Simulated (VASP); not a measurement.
Rh:

```xyz
1
Lattice="0.0000 1.8900 1.8900 1.8900 0.0000 1.8900 1.8900 1.8900 0.0000" Properties=species:S:1:pos:R:3 pbc="T T T"
Rh    0.0000    0.0000    0.0000
```

```yaml
Program: VASP 6.6.1
Task: relaxation of cell and atoms
Functional: LDA
Potentials_or_basis: VASP PAW LDA potentials, release 64 (Rh_pv)
Cutoff: 500 eV
k_mesh: 18 × 18 × 18
Occupations: gaussian, width 0.1 eV
Spin: no spin polarisation
```

At the start: pressure -5.4 GPa; volume 13.50 Å³/atom.

How do energy, volume and symmetry change on relaxing?

Over 4 steps the energy falls by 4.1 meV/atom and the volume is 13.26 Å³/atom (-1.8 %); space group Fm-3m (No. 225, to 0.1 Å) before and after.

The path:
```tsv
step	energy change (eV)	largest force (eV/Å)	pressure (GPa)	volume (Å³)
1	0.0000	0.0000	-5.41	13.50
2	0.0286	0.0000	17.47	12.63
3	-0.0041	0.0000	-0.11	13.27
4	-0.0041	0.0000	0.00	13.26
```

Final structure:
```
Rh
1.0
     0.00000    1.87871    1.87871
     1.87871    0.00000    1.87871
     1.87871    1.87871    0.00000
Rh
1
Direct
  0.00000 0.00000 0.00000
```

Cost: the LDA cell relaxation behind this needed 40 s on one MPI rank of Intel Xeon (Emerald Rapids). Launch command: `mpirun -np 1 vasp_std > vasp.out`. The host was shared with other jobs.
